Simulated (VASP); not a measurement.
NaI:

```xyz
4
Lattice="5.6873 0.0000 0.0000 -2.8437 4.6908 0.0000 0.0000 0.0000 6.4591" Properties=species:S:1:pos:R:3 pbc="T T T"
Na    0.0000    3.1079   -0.4037
Na    2.8437    1.5830    2.8259
I     0.0000    3.0767    2.8259
I     2.8437    1.6141    6.0555
```

This cell differs from its parent crystal: uniaxial x strain +5.0%.

Base run:

| Quantity | Value |
| --- | --- |
| Program | VASP 6.6.1 |
| Functional | r2SCAN |
| Potentials or basis | VASP PAW PBE potentials, release 64 (Na_pv, I) |
| Cutoff | 520 eV |
| k mesh | 6 × 6 × 4 |
| Occupations | gaussian, width 0.01 eV |
| Spin | no spin polarisation |

Its results: band gap on the k mesh 4.15 eV; pressure -0.6 GPa.

The run is repeated on the same cell with these changes: functional from r2SCAN to PBE; occupations from gaussian, width 0.01 eV to fermi-dirac, width 0.02 eV. What comes out?

Band gap on the k mesh 3.52 eV; pressure -0.2 GPa.

Caveats: the structure was generated, so it needn't be the stable form of NaI; spin-orbit coupling is left out, which moves the levels of the heavy elements; the PAW data sets were made with another functional, which shifts forces and pressure a little (at least some runs).

A k mesh can miss the band edges.

Wall-clock times with 4 atoms in the input: PBE single point, 4.2 min; r2SCAN single point, 14 min. They ran on one MPI rank of Intel Xeon 8259CL. Launch command: `mpirun -np 1 vasp_std > vasp.out`. Each time covers all that its run computed. The hosts were shared, so the times are rough.
